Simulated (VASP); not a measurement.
Wanted: the native input for a VASP 6.6.1 run.

```yaml
Task: single point
Functional: PBE
Potentials_or_basis: VASP PAW PBE potentials, release 64 (W_sv, S)
Cutoff: 520 eV
k_mesh: 12 × 12 × 6
Occupations: gaussian, width 0.1 eV
Spin: collinear spin
Starting_moments: "[1.0, -1.0, 0.0, 0.0] μB"
Hubbard_terms: W d U = 6.2 eV
Dipole_correction: no
Further_INCAR_settings: ALGO = Normal; EDIFF = 1e-07; NBANDS = 32
```

The structure of WS lies in POSCAR:

```
WS
1.0
    0.0000000000      3.0138833004      3.0138833004
    6.0277666007      3.0138833004      3.0138833004
    6.0277666007      6.0277666007      0.0000000000
W S
2 2
Direct
    1.0000000000      0.0000000000      0.0000000000
    1.0000000000      0.0000000000      0.5000000000
    0.2500000000      0.2500000000      0.0000000000
    0.2500000000      0.2500000000      0.5000000000
```

These files were run (other wordings do the same):

INCAR

```
PREC = Accurate ; ENCUT = 520
EDIFF = 1E-7 ; ISMEAR = 0
SIGMA = 0.1 ; LREAL = F
LASPH = T ; NELM = 150
ALGO = Normal ; ISIF = 2
LWAVE = F ; LCHARG = F
ISPIN = 2 ; MAGMOM = 1 -1 0 0
LORBIT = 11 ; LMAXMIX = 4
LDAU = T ; LDAUTYPE = 2
LDAUL = 2 -1 ; LDAUU = 6.2 0
LDAUJ = 0 0 ; LDAUPRINT = 1
GGA = PE ; NBANDS = 32
```

KPOINTS

```
regular mesh
0
Gamma
  12 12 6
```

Potentials or basis: VASP PAW PBE potentials, release 64 (W_sv, S).

Launch:

```bash
$ cat potpaw_PBE.64/W_sv/POTCAR potpaw_PBE.64/S/POTCAR > POTCAR
$ mpirun -np 1 vasp_std > vasp.out
```

It gave:

```yaml
Pressure: -8.1 GPa
Band_gap_on_the_k_mesh: zero (filled and empty bands overlap)
Net_moment: 0.00 μB per cell
Site_moments: W +2.87, -2.87; S +0.00 μB
Valence_electrons_inside_the_program's_atomic_spheres: W 11.65; S 3.67
```

Caveat: the cell stands under tension; spin-orbit coupling is left out, which moves the levels of the heavy elements.

Wall time 25 min on 1 thread of Oxide Virtual Turin-like Processor (shared host), peak memory 0.71 GiB.
